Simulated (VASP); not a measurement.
B:

```
B
1.0
     2.08315    0.00000    0.00000
     0.00000    2.08315    0.00000
     0.00000    0.00000    3.56521
B
2
Cartesian
  0.0000 0.0000 2.6092
  0.0000 0.0000 0.9560
```

The cell was generated, and may not be a known phase.

```yaml
Program: VASP 6.6.1
Task: relaxation of cell and atoms
Functional: PBE
Potentials_or_basis: VASP PAW PBE potentials, release 64 (B)
Cutoff: 500 eV
k_mesh: 8 × 8 × 6
Occupations: gaussian, width 0.1 eV
Spin: no spin polarisation
```

At the start: pressure -13.2 GPa; volume 7.74 Å³/atom.

Q: Where does the relaxation end?

A: Over 9 steps the energy falls by 157.3 meV/atom and the volume is 6.75 Å³/atom (-12.8 %); space group P4/mmm (No. 123, to 0.1 Å) before and after.

Step by step:
```tsv
step	energy change (eV)	largest force (eV/Å)	pressure (GPa)	volume (Å³)
1	0.0000	1.9039	-13.16	15.47
2	-0.2582	0.6845	-6.94	14.08
3	-0.2586	0.5370	-8.00	14.15
4	-0.3075	0.2803	4.29	13.26
5	-0.3075	0.2831	4.20	13.27
6	-0.3127	0.1529	0.29	13.45
7	-0.3141	0.0022	1.54	13.38
8	-0.3141	0.0102	1.47	13.39
9	-0.3146	0.0100	-0.32	13.49
```

Final structure:
```yaml
crystal:
  lattice:
    - [1.92675, 0.00000, 0.00000]
    - [0.00000, 1.92675, 0.00000]
    - [0.00000, 0.00000, 3.63464]
  atoms:
    - { symbol: B, position: [0.00000, 0.00000, 0.75011] }
    - { symbol: B, position: [0.00000, 0.00000, 0.24989] }
```

Caveat: the k points lie up to 0.41 Å⁻¹ apart in the final cell, too coarse for converged energies and pressures of a metal.

Run time: the PBE cell relaxation behind this (2 atoms in its input) needed 18 s of wall time on one MPI rank of Intel Xeon (Emerald Rapids). Launch command: `mpirun -np 1 vasp_std > vasp.out`. The host was shared, so the time is rough.
